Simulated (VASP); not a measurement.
## BaErO4: relaxation of cell and atoms with PBE

BaErO4:

```
Ba Er O
1.0
     0.00000    3.53955    3.53955
     3.53955    0.00000    3.53955
     3.53955    3.53955    0.00000
Ba Er O
1 1 4
Direct
  0.25000 0.25000 0.25000
  0.00000 0.00000 0.00000
  0.62523 0.62523 0.12432
  0.62523 0.12432 0.62523
  0.62523 0.62523 0.62523
  0.12432 0.62523 0.62523
```

The cell was built from a structure type or drawn by symmetry, and may not be a known phase.

```json
{
 "Program": "VASP 6.6.1",
 "Task": "relaxation of cell and atoms",
 "Functional": "PBE",
 "Potentials or basis": "VASP PAW PBE potentials, release 64 (Ba_sv, Er_3, O), 4f in core",
 "Cutoff": "600 eV",
 "k mesh": "4 × 4 × 4",
 "Occupations": "gaussian, width 0.1 eV",
 "Spin": "no spin polarisation",
 "Dipole correction": "no",
 "Mended": "yes",
 "Further INCAR settings": "ALGO = Normal; EDIFF = 1e-07; IBRION = 2; EDIFFG = -0.04; NSW = 90; ISIF = 3"
}
```

| Property | Result |
| --- | --- |
| Relaxed volume | 12.88 Å³/atom |
| Relaxed cell | a = 4.781 Å, b = 4.781 Å, c = 4.781 Å, α = 60.00°, β = 60.00°, γ = 60.00° |
| Space group after relaxing (to 0.1 Å) | F-43m (No. 216) |
| Energy gained by relaxing | 79.5 meV/atom |
| Ionic steps | 5 |
| Pressure after relaxing | -0.3 GPa |
| Largest force after relaxing | 0.026 eV/Å |
| Band gap on the k mesh | zero (an odd number of electrons rules out a gap without spin polarisation) |

Forces on the atoms (eV/Å):
```
Ba   0.000  0.000  0.000
Er   0.000  0.000  0.000
O   -0.015 -0.015  0.015
O   -0.015  0.015 -0.015
O    0.015  0.015  0.015
O    0.015 -0.015 -0.015
```

Step by step:
| step | energy change (eV) | largest force (eV/Å) | pressure (GPa) | volume (Å³) |
| --- | --- | --- | --- | --- |
| 1 | 0.0000 | 0.2374 | -11.29 | 88.69 |
| 2 | -0.4695 | 0.1241 | 1.76 | 75.98 |
| 3 | -0.4751 | 0.1397 | 0.11 | 77.05 |
| 4 | -0.4749 | 0.1427 | -0.21 | 77.27 |
| 5 | -0.4771 | 0.0257 | -0.26 | 77.29 |

Final structure:
```
CELL_PARAMETERS angstrom
0.00000 3.38095 3.38095
3.38095 0.00000 3.38095
3.38095 3.38095 0.00000
ATOMIC_POSITIONS crystal
Ba 0.25000 0.25000 0.25000
Er 0.00000 0.00000 0.00000
O 0.62661 0.62661 0.12016
O 0.62661 0.12016 0.62661
O 0.62661 0.62661 0.62661
O 0.12016 0.62661 0.62661
```

Levels at points of the mesh, in eV from the Fermi level:
| k point | band 19 | band 20 | band 21 | band 22 | band 23 | band 24 |
| --- | --- | --- | --- | --- | --- | --- |
| (0.00, 0.00, 0.00) | -0.57 | -0.57 | 0.54 | 0.54 | 0.54 | 2.38 |
| (0.50, 0.00, 0.00) | -2.39 | -1.87 | -0.53 | 0.31 | 0.31 | 1.21 |
| (0.50, 0.50, 0.00) | -2.30 | -2.18 | -2.18 | 0.22 | 0.22 | 1.77 |

Wall time 59 s on 1 thread of Intel(R) Xeon(R) 6975P-C (Granite Rapids) (shared host), peak memory 0.25 GiB.

Caveat: the k points lie up to 0.40 Å⁻¹ apart in the final cell, too coarse for converged energies and pressures of a metal; spin-orbit coupling is left out, which moves the levels of the heavy elements; the 4f electrons are frozen in the core, so they carry no moment and show no levels; an odd number of electrons without spin polarisation forces a metal; a magnetic or distorted state may lie lower; the run has no spin polarisation. Spin polarisation is off, so any magnetic state and its effect on volume and gap are missing.
